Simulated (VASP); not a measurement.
Runs of VASP 6.6.1 on CsCl. The structure is that of space group Pm-3m (No. 221), or close to it. The cells are those of the table. 

```csv
level,cell,cutoff (eV),gap on the mesh (eV),pressure (GPa)
r2SCAN,"a = 4.189 Å, 2 atoms",550,5.82,-0.6
PBEsol,"a = 4.259 Å, 2 atoms",500,(b),(a)
PBEsol,"a = 4.210 Å, 2 atoms",500,(c),-1.4
PBEsol,"a = 4.215 Å, 2 atoms",500,4.77,-1.5
```

Alike in all rows: task single point; potentials or basis VASP PAW PBE potentials, release 64 (Cs_sv, Cl); no spin polarisation; k mesh 6 × 6 × 6; smearing gaussian 0.02 eV.

Estimate the missing entries.

(a) -1.8; (b) 4.65; (c) 4.79.

Caveats: the PAW data sets were made with another functional, which shifts forces and pressure a little; spin-orbit coupling is left out, which moves the levels of the heavy elements.

A k mesh can miss the band edges, and the runs leave out spin-orbit coupling on Cs.

Wall-clock times with 2 atoms in the input: PBEsol single point (3 runs), 13 to 15 s each; r2SCAN single point, 82 s. They ran on one MPI rank of Intel Xeon 8259CL. The times give a sense of scale, and aren't a controlled comparison. The hosts were shared with other jobs, which can slow a run.
